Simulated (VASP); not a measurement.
Wanted: the native input for a VASP 6.6.1 run.

* Task: single point
* Functional: LDA
* Potentials or basis: VASP PAW LDA potentials, release 64 (B, N)
* Cutoff: 520 eV
* k mesh: 11 × 7 × 1
* Occupations: gaussian, width 0.05 eV
* Spin: no spin polarisation
* Dipole correction: yes
* Further INCAR settings: ALGO = Normal; EDIFF = 1e-06; NBANDS = 36

The structure of BN lies in POSCAR:

```
BN
1.0
    2.5076849336      0.0000000000      0.0000000000
    0.0000000000      3.9819559146      0.0000000000
    0.0000000000      0.0000000000     24.7001380901
B N
6 6
Direct
    0.5000000000      0.7032766568      0.3036420271
    0.0000000000      0.4066167239      0.3772812493
    0.5000000000      0.1099567910      0.4509204715
    0.0000000000      0.8132968581      0.5245596937
    0.5000000000      0.5166369253      0.5981989159
    0.0000000000      0.2199769924      0.6718381380
    0.0000000000      0.6044970617      0.3281618620
    0.5000000000      0.3078371288      0.4018010841
    0.0000000000      0.0111771959      0.4754403063
    0.5000000000      0.7145172630      0.5490795285
    0.0000000000      0.4178573301      0.6227187507
    0.5000000000      0.1211973972      0.6963579729
```

One way to write it, as run:

INCAR

```
SYSTEM = BN
PREC = Accurate
ENCUT = 520
EDIFF = 1E-6
ISMEAR = 0
SIGMA = 0.05
LREAL = .False.
LASPH = .True.
NELM = 60
ALGO = Normal
ISIF = 2
LWAVE = .False.
LCHARG = .False.
LDIPOL = .True.
IDIPOL = 3
DIPOL = 0.5 0.5 0.500
NBANDS = 36
```

KPOINTS

```
Automatic mesh
0
Gamma
  11 7 1
  0 0 0
```

Potentials or basis: VASP PAW LDA potentials, release 64 (B, N).

Launch:

```bash
$ cat potpaw_LDA.64/B/POTCAR potpaw_LDA.64/N/POTCAR > POTCAR
$ mpirun -np 1 vasp_std > vasp.out
```

It gave:

The largest force is 2.653 eV/Å. The band gap on the k mesh is zero (bands 24 and 25 overlap by 0.50 eV).

It took 13 min on 1 thread of Intel(R) Xeon(R) Platinum 8259CL CPU @ 2.50GHz (Skylake/Cascade Lake), on a shared host, peak memory 0.35 GiB.
